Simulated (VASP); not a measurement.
# ZrO2 (Fm-3m) in VASP: notebook, part 2 of 2

VASP 6.6.1.

**3. Single point, r2SCAN**

POSCAR reads:

```
ZrO2
1.0
    0.0000000000      2.5447135875      2.5447135875
    2.5447135875      0.0000000000      2.5447135875
    2.5447135875      2.5447135875      0.0000000000
Zr O
1 2
Direct
    0.0000000000      0.0000000000      0.0000000000
    0.2500000000      0.2500000000      0.2500000000
    0.7500000000      0.7500000000      0.7500000000
```

INCAR.step1 reads:

```
SYSTEM = ZrO2
ALGO = Normal
EDIFF = 1E-5
ENCUT = 660
GGA = PE
GGA_COMPAT = .False.
ISMEAR = 0
LASPH = .True.
LCHARG = .False.
LREAL = .False.
LWAVE = .True.
NBANDS = 19
NELM = 120
PREC = Accurate
SIGMA = 0.01
```

INCAR.step2 reads:

```
SYSTEM = ZrO2
ALGO = Normal
EDIFF = 1E-6
ENCUT = 660
GGA_COMPAT = .False.
ISIF = 2
ISMEAR = 0
ISTART = 1
LASPH = .True.
LCHARG = .False.
LMIXTAU = .True.
LREAL = .False.
LWAVE = .False.
METAGGA = R2SCAN
NBANDS = 19
NELM = 120
PREC = Accurate
SIGMA = 0.01
```

KPOINTS reads:

```
k-points
0
Gamma
  4 4 4
  0 0 0
```

Potentials or basis: VASP PAW PBE potentials, release 64 (Zr_sv, O).

Launch:

```
cat potpaw_PBE.64/Zr_sv/POTCAR potpaw_PBE.64/O/POTCAR > POTCAR
cp INCAR.step1 INCAR
mpirun -np 1 vasp_std > vasp.out
cp INCAR.step2 INCAR
mpirun -np 1 vasp_std > vasp.out
```

OUTCAR:

```text
SYSTEM = ZrO2
   EDIFF = 1E-6
   ENCUT = 660
   ISIF = 2
   ISMEAR = 0
   ISTART = 1
   LASPH = .True.
   LREAL = .False.
   METAGGA = R2SCAN
   NELM = 120
   PREC = Accurate

 ion  position               nearest neighbor table
   1  0.000  0.000  0.000-   3 2.20   3 2.20   3 2.20   2 2.20   3 2.20   2 2.20   2 2.20   2 2.20

   2  0.250  0.250  0.250-   1 2.20   1 2.20   1 2.20   1 2.20
   3  0.750  0.750  0.750-   1 2.20   1 2.20   1 2.20   1 2.20

  LATTYP: Found a face centered cubic cell.
 ALAT       =     5.0894271750

  Lattice vectors:

 A1 = (   0.0000000000,   2.5447135875,   2.5447135875)
 A2 = (   2.5447135875,   0.0000000000,   2.5447135875)
 A3 = (   2.5447135875,   2.5447135875,   0.0000000000)

Analysis of symmetry for initial positions (statically):
=====================================================================
 Subroutine PRICEL returns:
 Original cell was already a primitive cell.

 Routine SETGRP: Setting up the symmetry group for a
 face centered cubic supercell.

 Subroutine GETGRP returns: Found 48 space group operations
[... 146 lines left out ...]
  free energy    TOTEN  =       -45.86559422 eV

  energy without entropy =      -45.86559422  energy(sigma->0) =      -45.86559422

 E-fermi :   7.0119     XC(G=0): -12.5338

 val. band max:        6.9158957489   @ k =   0.5000   0.5000   0.0000
 cond. band min:      10.7896267138   @ k =   0.0000   0.0000   0.0000
 fundamental gap:      3.8737309650
 Fermi energy:         7.0119357980

 k-point     1 :       0.0000    0.0000    0.0000
  band No.  band energies     occupation
      1     -42.6700      2.00000
      2     -19.7642      2.00000
      3     -19.7642      2.00000
      4     -19.7642      2.00000
      5     -12.2788      2.00000
      6      -9.7471      2.00000
[... 153 lines left out ...]
      6     -10.5202      2.00000
[... 11 lines left out ...]
     18      19.7651      0.00000
     19      23.8757      0.00000

------------------------ aborting loop because EDIFF is reached ----------------------------------------

  FORCE on cell =-STRESS in cart. coord.  units (eV):
  Direction    XX          YY          ZZ          XY          YZ          ZX
  --------------------------------------------------------------------------------------
  -------------------------------------------------------------------------------------
  Total       -0.0020845     -0.0020845     -0.0020845      0.0000000     -0.0000000      0.0000000
  in kB       -0.1013361     -0.1013361     -0.1013361      0.0000000     -0.0000000      0.0000000
  external PRESSURE =      -0.1013361 kB  Pullay stress =       0.0000000 kB

 VOLUME and BASIS-vectors are now :
 -----------------------------------------------------------------------------
  energy-cutoff  :      660.00
  volume of cell :       32.96
      direct lattice vectors                 reciprocal lattice vectors
     0.000000000  2.544713587  2.544713587    -0.196485767  0.196485767  0.196485767
     2.544713587  0.000000000  2.544713587     0.196485767 -0.196485767  0.196485767
     2.544713587  2.544713587  0.000000000     0.196485767  0.196485767 -0.196485767

 POSITION                                       TOTAL-FORCE (eV/Angst)
 -----------------------------------------------------------------------------------
      0.00000      0.00000      0.00000        -0.000000     -0.000000     -0.000000
      1.27236      1.27236      1.27236         0.000000      0.000000     -0.000000
      3.81707      3.81707      3.81707        -0.000000     -0.000000      0.000000
 -----------------------------------------------------------------------------------
    total drift:                                0.000000     -0.000000      0.000000

  FREE ENERGIE OF THE ION-ELECTRON SYSTEM (eV)
  ---------------------------------------------------
  free  energy   TOTEN  =       -45.8655942190 eV

  energy  without entropy=      -45.8655942190  energy(sigma->0) =      -45.86559422
```

OSZICAR.step1:

```text
N       E                     dE             d eps       ncg     rms          rms(c)
DAV:   1     0.225469908603E+03    0.22547E+03   -0.16492E+04   304   0.156E+03
DAV:   2    -0.223013904369E+02   -0.24777E+03   -0.24047E+03   390   0.376E+02
DAV:   3    -0.344511276571E+02   -0.12150E+02   -0.12090E+02   401   0.821E+01
DAV:   4    -0.349010039632E+02   -0.44988E+00   -0.44879E+00   445   0.121E+01
DAV:   5    -0.349076351861E+02   -0.66312E-02   -0.66309E-02   363   0.147E+00    0.242E+01
DAV:   6    -0.286664813543E+02    0.62412E+01   -0.23473E+01   330   0.395E+01    0.840E+00
DAV:   7    -0.286018972294E+02    0.64584E-01   -0.97229E-01   365   0.771E+00    0.676E+00
DAV:   8    -0.285882884655E+02    0.13609E-01   -0.35734E-01   325   0.563E+00    0.290E+00
DAV:   9    -0.285689526811E+02    0.19336E-01   -0.55906E-02   325   0.211E+00    0.327E-01
DAV:  10    -0.285702451536E+02   -0.12925E-02   -0.62510E-03   367   0.746E-01    0.348E-01
DAV:  11    -0.285700272959E+02    0.21786E-03   -0.87664E-04   322   0.299E-01    0.400E-02
DAV:  12    -0.285700662753E+02   -0.38979E-04   -0.79320E-05   342   0.684E-02    0.634E-02
DAV:  13    -0.285700544749E+02    0.11800E-04   -0.41501E-05   300   0.530E-02    0.605E-03
DAV:  14    -0.285700555802E+02   -0.11054E-05   -0.42195E-06   185   0.209E-02
   1 F= -.28570056E+02 E0= -.28570056E+02  d E =0.000000E+00
```

Run time: 34 s. Hardware: 1 thread of Intel Xeon 6975P-C, shared host; peak memory 0.17 GiB.

What came out:

```
Free energy            : -45.8656 eV
Pressure               : 0.0 GPa
Band gap on the k mesh : 3.87 eV, indirect (least direct gap 4.28 eV)
```

Caveat: the k points lie up to 0.53 Å⁻¹ apart; the PAW data sets were made with another functional, which shifts forces and pressure a little.

**4. Single point, PBE**

INCAR reads:

```
SYSTEM = ZrO2
PREC = Accurate
ENCUT = 600
EDIFF = 1E-6
ISMEAR = 0
SIGMA = 0.01
LREAL = .False.
LASPH = .True.
NELM = 120
ALGO = Normal
ISIF = 2
LWAVE = .False.
LCHARG = .False.
GGA = PE
NBANDS = 19
GGA_COMPAT = .False.
```

KPOINTS reads:

```
Automatic mesh
0
Gamma
  10 10 10
  0 0 0
```

POSCAR is that of step 3.

Launch:

```
cat potpaw_PBE.64/Zr_sv/POTCAR potpaw_PBE.64/O/POTCAR > POTCAR
mpirun -np 1 vasp_std > vasp.out
```

Run time: 38 s. Hardware: 1 thread of Intel Xeon 6975P-C, shared host; peak memory 0.19 GiB.

Results (log left out):

| Property | Result |
| --- | --- |
| Free energy | -28.5656 eV |
| Pressure | 3.9 GPa |
| Band gap on the k mesh | 3.36 eV, indirect (least direct gap 3.80 eV) |

Levels at points of the mesh, in eV from the valence-band top:
```tsv
k point	band 10	band 11	band 12	band 13	band 14	band 15
(0.00, 0.00, 0.00)	-0.53	-0.53	-0.53	3.36	3.36	6.58
(0.50, 0.00, 0.00)	-2.47	-1.64	-1.64	4.00	4.00	6.09
(0.50, 0.50, 0.00)	-1.51	-1.51	0.00	3.80	4.74	5.83
```

A k mesh can miss the band edges.

**5. Summary**

| level | k mesh | cutoff (eV) | gap on the mesh (eV) | pressure (GPa) |
| --- | --- | --- | --- | --- |
| PBEsol | 4 × 4 × 4 | 600 | 3.28 | -3.5 |
| r2SCAN | 4 × 4 × 4 | 660 | 3.87 | 0.0 |
| PBE | 10 × 10 × 10 | 600 | 3.36 | 3.9 |

Alike in all rows: task single point; potentials or basis VASP PAW PBE potentials, release 64 (Zr_sv, O); no spin polarisation; cell as given; smearing gaussian 0.01 eV.

Caveats: some runs use coarse meshes; the PAW data sets were made with another functional, which shifts forces and pressure a little (some runs).

Absolute energies hang on the potentials; compare differences alone.
